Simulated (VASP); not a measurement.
Input of a VASP 6.6.1 run:

File INCAR:

```
SYSTEM = CaF2
PREC     = Accurate       ! precision mode
ENCUT    = 600            ! plane-wave cutoff, eV
EDIFF    = 1E-6           ! SCF threshold, eV
ISMEAR   = 0              ! smearing method
SIGMA    = 0.05           ! smearing width, eV
LREAL    = .FALSE.        ! projectors in reciprocal space
LASPH    = .TRUE.         ! aspherical terms in the spheres
NELM     = 120            ! most SCF steps
ALGO     = Normal         ! electronic algorithm
ISIF     = 2              ! what is computed and relaxed
LWAVE    = .FALSE.        ! write WAVECAR
LCHARG   = .TRUE.         ! write CHGCAR
GGA      = PS             ! functional
LELF     = .TRUE.         ! ELF
LVHAR    = .TRUE.       
NBANDS   = 19             ! bands
GGA_COMPAT= .FALSE.
```

File KPOINTS:

```
Automatic mesh
0
G
  8 8 8
  0 0 0
```

Contents of POSCAR:

```
CaF2
1.0
    3.4355849834      0.0000000000      0.0000000000
    0.0000000000      3.4355849834      0.0000000000
    0.0000000000      0.0000000000      3.6006851987
Ca F
1 2
Direct
    0.0000000000      0.0000000000      0.5000000000
    0.0000000000      0.5000000000      0.0000000000
    0.5000000000      0.0000000000      0.0000000000
```

Potentials or basis: VASP PAW PBE potentials, release 64 (Ca_sv, F).

Launch:

```console
$ cat potpaw_PBE.64/Ca_sv/POTCAR potpaw_PBE.64/F/POTCAR > POTCAR
$ mpirun -np 1 vasp_std > vasp.out
```

(1) Estimate the pressure.

(2) Estimate the band gap on the k mesh.

Answers

(1) -4.2 GPa.

(2) 2.51 eV, indirect (least direct gap 3.06 eV).

Caveat: the PAW data sets were made with another functional, which shifts forces and pressure a little.

Cost: the PBEsol single point behind this (3 atoms in its input) took 48 s of wall time on one MPI rank of AMD EPYC 9R45 (Zen 5). The host was shared with other jobs.
